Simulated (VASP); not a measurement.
Wanted: the native input for a VASP 6.6.1 run.

```
Task                   : single point
Functional             : LDA
Potentials or basis    : VASP PAW LDA potentials, release 64 (Li_sv)
Cutoff                 : 750 eV
k mesh                 : 8 × 8 × 8
Occupations            : methfessel-paxton, width 0.05 eV
Spin                   : no spin polarisation
Dipole correction      : no
Further INCAR settings : ALGO = Normal; EDIFF = 1e-06; NBANDS = 8
```

The structure of Li lies in POSCAR:

```
Li
1.0
   -1.6851251922      1.6851251922      1.6851251922
    1.6851251922     -1.6851251922      1.6851251922
    1.6851251922      1.6851251922     -1.6851251922
Li
1
Direct
    0.0000000000      0.0000000000      0.0000000000
```

One way to write it, as run:

INCAR

```
ALGO = Normal
EDIFF = 1E-6
ENCUT = 750
GGA = CA
GGA_COMPAT = F
ISIF = 2
ISMEAR = 1
LASPH = T
LCHARG = F
LREAL = F
LWAVE = F
NBANDS = 8
NELM = 120
PREC = Accurate
SIGMA = 0.05
```

KPOINTS

```
k-points
0
Gamma
  8 8 8
```

Potentials or basis: VASP PAW LDA potentials, release 64 (Li_sv).

The run is started by

```bash
$ cat potpaw_LDA.64/Li_sv/POTCAR > POTCAR
$ mpirun -np 1 vasp_std > vasp.out
```

Results of the run:

The pressure is -0.2 GPa and the band gap on the k mesh is zero (an odd number of electrons rules out a gap without spin polarisation).

Run time: 4.7 s on 1 thread of Intel(R) Xeon(R) Processor (Emerald Rapids), on a shared host, peak memory 0.13 GiB.
